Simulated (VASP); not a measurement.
# Br2O5 (cubic X2O5 type) (Pn-3m) in VASP: a series of runs

The runs below take Br2O5 (cubic X2O5 type) through single point, with PBE.

Everything below comes from runs of VASP 6.6.1. Logs are shortened: lines on timing, memory, paths and dates and some standing lists are left out, and cuts for length are marked.

## Step 1: The cell of the first run

The structure is cubic, space group Pn-3m (No. 224). Conventional cell: a = 5.273 Å, b = 5.273 Å, c = 5.273 Å, α = 90.00°, β = 90.00°, γ = 90.00°. Within 3.0 Å of Br (site symmetry -3m) lie 12 O at 2.28 to 2.64 Å. Within 3.0 Å of O (site symmetry -3m) lie 6 O at 2.28 Å and 6 Br at 2.64 Å. O (site symmetry -42m) has 4 Br at 2.28 Å and 8 O at 2.28 to 2.64 Å within 3.0 Å.

## Step 2: Single point, PBE

INCAR reads:

```
ALGO = Normal
EDIFF = 1E-7
ENCUT = 520
GGA = PE
ISIF = 2
ISMEAR = -1
KPAR = 4
LASPH = T
LCHARG = F
LREAL = F
LWAVE = F
NBANDS = 57
NELM = 80
PREC = Accurate
SIGMA = 0.06122561905347299
```

KPOINTS reads:

```
k-points
0
Gamma
  20 20 20
```

POSCAR reads:

```
Br2O5
1.0
    5.2729220177      0.0000000000      0.0000000000
    0.0000000000      5.2729220177      0.0000000000
    0.0000000000      0.0000000000      5.2729220177
Br O
4 10
Direct
    0.0000000000      0.0000000000      0.0000000000
    0.5000000000      0.5000000000      0.0000000000
    0.5000000000      0.0000000000      0.5000000000
    0.0000000000      0.5000000000      0.5000000000
    0.5000000000      0.0000000000      0.0000000000
    0.0000000000      0.5000000000      0.0000000000
    0.0000000000      0.0000000000      0.5000000000
    0.5000000000      0.5000000000      0.5000000000
    0.7500000000      0.7500000000      0.2500000000
    0.7500000000      0.2500000000      0.7500000000
    0.2500000000      0.7500000000      0.7500000000
    0.7500000000      0.2500000000      0.2500000000
    0.2500000000      0.7500000000      0.2500000000
    0.2500000000      0.2500000000      0.7500000000
```

Potentials or basis: VASP PAW PBE potentials, release 64 (Br, O).

Run with:

```
cat potpaw_PBE.64/Br/POTCAR potpaw_PBE.64/O/POTCAR > POTCAR
mpirun -np 4 vasp_std > vasp.out
```

OUTCAR:

```text
EDIFF = 1E-7
   ENCUT = 520
   GGA = PE
   ISIF = 2
   ISMEAR = -1
   LASPH = T
   LREAL = F
   NELM = 80
   PREC = Accurate

 ion  position               nearest neighbor table
   1  0.000  0.000  0.000-   9 2.28  10 2.28  11 2.28  12 2.28  13 2.28  14 2.28
   2  0.500  0.500  0.000-   9 2.28  10 2.28  11 2.28  12 2.28  13 2.28  14 2.28
   3  0.500  0.000  0.500-   9 2.28  10 2.28  11 2.28  12 2.28  13 2.28  14 2.28
   4  0.000  0.500  0.500-   9 2.28  10 2.28  11 2.28  12 2.28  13 2.28  14 2.28
   5  0.500  0.000  0.000-
   6  0.000  0.500  0.000-
   7  0.000  0.000  0.500-
   8  0.500  0.500  0.500-
   9  0.750  0.750  0.250-   1 2.28   2 2.28   3 2.28   4 2.28
  10  0.750  0.250  0.750-   1 2.28   2 2.28   3 2.28   4 2.28
  11  0.250  0.750  0.750-   1 2.28   2 2.28   3 2.28   4 2.28
  12  0.750  0.250  0.250-   1 2.28   2 2.28   3 2.28   4 2.28
  13  0.250  0.750  0.250-   1 2.28   2 2.28   3 2.28   4 2.28
  14  0.250  0.250  0.750-   1 2.28   2 2.28   3 2.28   4 2.28

  LATTYP: Found a simple cubic cell.
 ALAT       =     5.2729220177

  Lattice vectors:

 A1 = (   5.2729220177,   0.0000000000,   0.0000000000)
 A2 = (   0.0000000000,   5.2729220177,   0.0000000000)
 A3 = (   0.0000000000,   0.0000000000,   5.2729220177)

Analysis of symmetry for initial positions (statically):
=====================================================================
 Subroutine PRICEL returns:
 Original cell was already a primitive cell.

 Routine SETGRP: Setting up the symmetry group for a
 simple cubic supercell.

 Subroutine GETGRP returns: Found 48 space group operations
 (whereof 12 operations were pure point group operations)
 out of a pool of 48 trial point group operations.

The static configuration has the point symmetry D_3d.
 The point group associated with its full space group is O_h .

Analysis of symmetry for dynamics (positions and initial velocities):
=====================================================================
 Subroutine PRICEL returns:
 Original cell was already a primitive cell.

 Routine SETGRP: Setting up the symmetry group for a
 simple cubic supercell.

 Subroutine GETGRP returns: Found 48 space group operations
 (whereof 12 operations were pure point group operations)
 out of a pool of 48 trial point group operations.

The dynamic configuration has the point symmetry D_3d.
 The point group associated with its full space group is O_h .

 Subroutine INISYM returns: Found 48 space group operations
 (whereof 12 operations are pure point group operations),
 and found     1 'primitive' translations

----------------------------------------------------------------------------------------

                                     Primitive cell

  volume of cell :     146.6068

  direct lattice vectors                    reciprocal lattice vectors
     5.272922018  0.000000000  0.000000000     0.189648168  0.000000000  0.000000000
     0.000000000  5.272922018  0.000000000     0.000000000  0.189648168  0.000000000
     0.000000000  0.000000000  5.272922018     0.000000000  0.000000000  0.189648168

  length of vectors
     5.272922018  5.272922018  5.272922018     0.189648168  0.189648168  0.189648168

  position of ions in fractional coordinates (direct lattice)
     0.000000000  0.000000000  0.000000000
     0.500000000  0.500000000  0.000000000
     0.500000000  0.000000000  0.500000000
     0.000000000  0.500000000  0.500000000
     0.500000000  0.000000000  0.000000000
     0.000000000  0.500000000  0.000000000
     0.000000000  0.000000000  0.500000000
     0.500000000  0.500000000  0.500000000
     0.750000000  0.750000000  0.250000000
     0.750000000  0.250000000  0.750000000
     0.250000000  0.750000000  0.750000000
     0.750000000  0.250000000  0.250000000
     0.250000000  0.750000000  0.250000000
     0.250000000  0.250000000  0.750000000

  ion indices of the primitive-cell ions
   primitive index   ion index
                 1           1
                 2           2
                 3           3
                 4           4
                 5           5
                 6           6
                 7           7
                 8           8
                 9           9
                10          10
                11          11
                12          12
                13          13
                14          14

----------------------------------------------------------------------------------------

 KPOINTS: k-points

Automatic generation of k-mesh.
 Grid dimensions read from file:
 generate k-points for:   20   20   20

 Generating k-lattice:

  Cartesian coordinates                     Fractional coordinates (reciprocal lattice)
     0.009482408  0.000000000  0.000000000     0.050000000  0.000000000  0.000000000
     0.000000000  0.009482408  0.000000000     0.000000000  0.050000000  0.000000000
     0.000000000  0.000000000  0.009482408     0.000000000  0.000000000  0.050000000

  Length of vectors
     0.009482408  0.009482408  0.009482408

  Shift w.r.t. Gamma in fractional coordinates (k-lattice)
     0.000000000  0.000000000  0.000000000

 Subroutine IBZKPT returns following result:
 ===========================================

 Found    286 irreducible k-points:

 Following reciprocal coordinates:
            Coordinates               Weight
  0.000000  0.000000  0.000000      1.000000
  0.050000  0.000000  0.000000      6.000000
  0.100000  0.000000  0.000000      6.000000
  0.150000  0.000000  0.000000      6.000000
  0.200000  0.000000  0.000000      6.000000
  0.250000  0.000000  0.000000      6.000000
[... 16 lines left out ...]
  0.150000  0.100000  0.000000     24.000000
  0.200000  0.100000  0.000000     24.000000
 [... further k-points ...]
   k-points           NKPTS =    286   k-points in BZ     NKDIM =    286   number of bands    NBANDS=     57
   number of dos      NEDOS =    301   number of ions     NIONS =     14
   total plane-waves  NPLWV =  64000
   dimension x,y,z NGX =    40 NGY =   40 NGZ =   40
   dimension x,y,z NGXF=    80 NGYF=   80 NGZF=   80
   ions per type =               4  10
   NGX,Y,Z   is equivalent  to a cutoff of  12.61, 12.61, 12.61 a.u.
   NGXF,Y,Z  is equivalent  to a cutoff of  25.22, 25.22, 25.22 a.u.
 SYSTEM =  unknown system
   PREC   = accura    normal or accurate (medium, high low for compatibility)
   ISTART =      0    job   : 0-new  1-cont  2-samecut
   ICHARG =      2    charge: 1-file 2-atom 10-const
   ISPIN  =      1    spin polarized calculation?
   LNONCOLLINEAR =      F non collinear calculations
   LSORBIT =      F    spin-orbit coupling
   LASPH  =      T    aspherical Exc in radial PAW
   ENCUT  =  520.0 eV  38.22 Ry    6.18 a.u.   9.80  9.80  9.80*2*pi/ulx,y,z
   NELM   =     80;   NELMIN=  2; NELMDL= -5     # of ELM steps
   EDIFF  = 0.1E-06   stopping-criterion for ELM
   LREAL  =      F    real-space projection
   EDIFFG = 0.1E-05   stopping-criterion for IOM
   NSW    =      0    number of steps for IOM
   IBRION =     -1    ionic relax: 0-MD 1-quasi-New 2-CG
   NFREE  =      0    steps in history (QN), initial steepest desc. (CG)
   ISIF   =      2    stress and relaxation
   ISYM   =      2    0-nonsym 1-usesym 2-fastsym
   POTIM  = 0.5000    time-step for ionic-motion
   TEBEG  =    0.0;   TEEND  =   0.0 temperature during run
   PSTRESS=    0.0 pullay stress
   NELECT =      88.0000    total number of electrons
   NUPDOWN=      -1.0000    fix difference up-down
   EMIN   =  10.00;   EMAX   =-10.00  energy-range for DOS
   EFERMI =   0.00;   METHOD = LEGACY
   ISMEAR =    -1;   SIGMA  =   0.06  broadening in eV -4-tet -1-fermi 0-gaus
   EFERMI_NEDOS =   21; number of points for ismear=-14 and -15
   IALGO  =     38    algorithm
   IMIX   =      4    mixing-type and parameters
     AMIX     =   0.40;   BMIX     =  1.00
     AMIX_MAG =   1.60;   BMIX_MAG =  1.00
  volume/ion in A,a.u.               =      10.47        70.67
  Fermi-wavevector in a.u.,A,eV,Ry     =   1.380970  2.609656 25.947389  1.907079
  Thomas-Fermi vector in A             =   2.505798
   LORBIT       =      0    0 simple, 1 ext, 2 COOP (PROOUT), +10 PAW based schemes
   GGA     = PE    functional components
   LHFCALC =     F    Hartree Fock is set to
   AEXX    =    0.0000 exact exchange contribution
   IVDW    =     0    specifies the selected vdW correction
   LEPSILON=     F    determine dielectric tensor
   LRPA    =     F    only Hartree local field effects (RPA)
 non-spin polarized calculation
  energy-cutoff  :      520.00
  volume of cell :      146.61
 maximum number of plane-waves:      3975
 NGX is ok and might be reduce to    40

 number of electron      87.9999971 magnetization

 Free energy of the ion-electron system (eV)
  ---------------------------------------------------
  ext. energy  EPLUGINS =         0.00000000
  ---------------------------------------------------
  free energy    TOTEN  =       -33.62603696 eV

  energy without entropy =      -33.45672458  energy(sigma->0) =      -33.54138077

 E-fermi :   4.8640     XC(G=0): -11.6796

 val. band max:        4.8637823430   @ k =   0.3000   0.2000   0.0500
 cond. band min:       4.8642761126   @ k =   0.1000   0.1000   0.1000
 fundamental gap:      0.0004937696
 Fermi energy:         4.8640245522

 k-point     1 :       0.0000    0.0000    0.0000
  band No.  band energies     occupation
      1     -16.4522      2.00000
      2     -13.8534      2.00000
      3     -13.8534      2.00000
      4     -12.6929      2.00000
      5     -12.6929      2.00000
      6     -12.5556      2.00000
[... 1405 lines left out ...]
     55       7.0180      0.00000
     56       7.0563      0.00000

 [... further k-points ...]

 [bands above 56 left out]

------------------------ aborting loop because EDIFF is reached ----------------------------------------

  FORCE on cell =-STRESS in cart. coord.  units (eV):
  Direction    XX          YY          ZZ          XY          YZ          ZX
  --------------------------------------------------------------------------------------
  -------------------------------------------------------------------------------------
  Total        6.8455276      6.8455276      6.8455276      0.0000000      0.0000000      0.0000000
  in kB       74.8106556     74.8106556     74.8106556      0.0000000      0.0000000      0.0000000
  external PRESSURE =      74.8106556 kB  Pullay stress =       0.0000000 kB

 VOLUME and BASIS-vectors are now :
 -----------------------------------------------------------------------------
  energy-cutoff  :      520.00
  volume of cell :      146.61
      direct lattice vectors                 reciprocal lattice vectors
     5.272922018  0.000000000  0.000000000     0.189648168  0.000000000  0.000000000
     0.000000000  5.272922018  0.000000000     0.000000000  0.189648168  0.000000000
     0.000000000  0.000000000  5.272922018     0.000000000  0.000000000  0.189648168

 POSITION                                       TOTAL-FORCE (eV/Angst)
 -----------------------------------------------------------------------------------
      0.00000      0.00000      0.00000         0.000000      0.000000      0.000000
      2.63646      2.63646      0.00000         0.000000      0.000000      0.000000
      2.63646      0.00000      2.63646         0.000000      0.000000      0.000000
      0.00000      2.63646      2.63646         0.000000      0.000000      0.000000
      2.63646      0.00000      0.00000         0.000000      0.000000      0.000000
      0.00000      2.63646      0.00000         0.000000      0.000000      0.000000
      0.00000      0.00000      2.63646         0.000000      0.000000      0.000000
      2.63646      2.63646      2.63646         0.000000      0.000000      0.000000
      3.95469      3.95469      1.31823         0.000000     -0.000000      0.000000
      3.95469      1.31823      3.95469        -0.000000     -0.000000      0.000000
      1.31823      3.95469      3.95469        -0.000000      0.000000     -0.000000
      3.95469      1.31823      1.31823         0.000000     -0.000000     -0.000000
      1.31823      3.95469      1.31823        -0.000000      0.000000      0.000000
      1.31823      1.31823      3.95469        -0.000000     -0.000000     -0.000000
 -----------------------------------------------------------------------------------
    total drift:                               -0.000000      0.000000      0.000000

  FREE ENERGIE OF THE ION-ELECTRON SYSTEM (eV)
  ---------------------------------------------------
  free  energy   TOTEN  =       -33.6260369589 eV

  energy  without entropy=      -33.4567245806  energy(sigma->0) =      -33.54138077
```

Wall time 6.3 min (4 MPI ranks of Intel Xeon 6975P-C (Granite Rapids), shared host); peak memory 1.4 GiB.

What came out:

```
Free energy            : -33.6260 eV
Pressure               : 7.5 GPa
Band gap on the k mesh : zero (bands 44 and 45 overlap by 0.38 eV)
```

Caveat: the cell stands under pressure.

## Step 3: Single point, PBE

This run uses another cell than the first one, of 10.69 Å³/atom.

INCAR reads:

```
SYSTEM = Br2O5
ALGO = Normal ; EDIFF = 1E-6
ENCUT = 520 ; GGA = PE
ISIF = 2 ; ISMEAR = -1
KPAR = 4 ; LASPH = .TRUE.
LCHARG = .FALSE. ; LREAL = .FALSE.
LWAVE = .FALSE. ; NBANDS = 57
NELM = 80 ; PREC = Accurate
SIGMA = 0.06122561905347299
```

KPOINTS reads:

```
k-points
0
G
  20 20 20
  0 0 0
```

Edit POSCAR of step 2 so:

```diff
@@ -2,5 +2,5 @@
 1.0
-    5.2729220177      0.0000000000      0.0000000000
-    0.0000000000      5.2729220177      0.0000000000
-    0.0000000000      0.0000000000      5.2729220177
+    5.3100564948      0.0000000000      0.0000000000
+    0.0000000000      5.3100564948      0.0000000000
+    0.0000000000      0.0000000000      5.3100564948
 Br O
```

Potentials or basis: VASP PAW PBE potentials, release 64 (Br, O).

Run with:

```
cat potpaw_PBE.64/Br/POTCAR potpaw_PBE.64/O/POTCAR > POTCAR
mpirun -np 4 vasp_std > vasp.out
```

Wall time 5.7 min (4 MPI ranks of Intel Xeon 6975P-C (Granite Rapids), shared host); peak memory 1.4 GiB.

It converged, with:

```
Free energy            : -33.7481 eV
Pressure               : 4.6 GPa
Band gap on the k mesh : zero (bands 44 and 45 overlap by 0.37 eV)
```

Levels at points of the mesh, in eV from the Fermi level:
| k point | band 40 | band 41 | band 42 | band 43 | band 44 | band 45 | band 46 | band 47 | band 48 | band 49 |
| --- | --- | --- | --- | --- | --- | --- | --- | --- | --- | --- |
| (0.00, 0.00, 0.00) | -0.16 | -0.16 | -0.16 | -0.16 | -0.16 | 0.61 | 0.61 | 0.61 | 0.76 | 0.76 |
| (0.50, 0.00, 0.00) | -0.65 | -0.15 | -0.15 | 0.09 | 0.09 | 0.23 | 0.23 | 0.58 | 0.58 | 0.84 |
| (0.50, 0.50, 0.00) | -1.46 | -1.44 | -1.44 | -0.31 | -0.31 | 0.40 | 0.40 | 0.79 | 0.79 | 1.33 |
| (0.50, 0.50, 0.50) | -0.14 | -0.14 | -0.13 | -0.13 | 0.01 | 0.07 | 0.07 | 0.07 | 0.62 | 1.16 |

Caveat: the cell stands under pressure.

## Step 4: Single point, PBE

This run uses another cell than the first one, of 10.92 Å³/atom.

INCAR reads:

```
SYSTEM = Br2O5
ALGO = Normal
EDIFF = 1E-7
ENCUT = 520
GGA = PE
ISIF = 2
ISMEAR = -1
KPAR = 4
LASPH = .True.
LCHARG = .True.
LREAL = .False.
LVHAR = .True.
LWAVE = .False.
NBANDS = 57
NELM = 60
PREC = Accurate
SIGMA = 0.06122561905347299
```

KPOINTS reads:

```
k-points
0
Gamma
  20 20 20
  0 0 0
```

Edit POSCAR of step 3 so:

```diff
@@ -2,5 +2,5 @@
 1.0
-    5.3100564948      0.0000000000      0.0000000000
-    0.0000000000      5.3100564948      0.0000000000
-    0.0000000000      0.0000000000      5.3100564948
+    5.3466787314      0.0000000000      0.0000000000
+    0.0000000000      5.3466787314      0.0000000000
+    0.0000000000      0.0000000000      5.3466787314
 Br O
```

Run with:

```
cat potpaw_PBE.64/Br/POTCAR potpaw_PBE.64/O/POTCAR > POTCAR
mpirun -np 4 vasp_std > vasp.out
```

Wall time 6.1 min (4 MPI ranks of Intel Xeon 6975P-C (Granite Rapids), shared host); peak memory 1.5 GiB.

It converged, with:

* Free energy: -33.8169 eV
* Pressure: 2.0 GPa
* Band gap on the k mesh: zero (bands 44 and 45 overlap by 0.37 eV)

Levels at points of the mesh, in eV from the Fermi level:
```csv
k point,band 40,band 41,band 42,band 43,band 44,band 45,band 46,band 47,band 48,band 49
"(0.00, 0.00, 0.00)",-0.15,-0.15,-0.15,-0.15,-0.15,0.58,0.58,0.58,0.71,0.71
"(0.50, 0.00, 0.00)",-0.63,-0.14,-0.14,0.07,0.07,0.23,0.23,0.56,0.56,0.79
"(0.50, 0.50, 0.00)",-1.43,-1.40,-1.40,-0.30,-0.30,0.39,0.39,0.76,0.76,1.28
"(0.50, 0.50, 0.50)",-0.12,-0.12,-0.12,-0.12,0.02,0.07,0.07,0.07,0.61,1.12
```

## Step 5: The runs side by side

```tsv
cell	gap on the mesh (eV)	pressure (GPa)
a = 5.273 Å, 14 atoms	none	7.5
a = 5.310 Å, 14 atoms	none	4.6
a = 5.347 Å, 14 atoms	none	2.0
```

Alike in all rows: task single point; level PBE; potentials or basis VASP PAW PBE potentials, release 64 (Br, O); no spin polarisation; k mesh 20 × 20 × 20; cutoff (eV) 520; smearing fermi-dirac 0.0612256 eV.

Caveats: the cell stands under pressure (at least some runs).

Absolute energies hang on the potentials; compare differences alone.
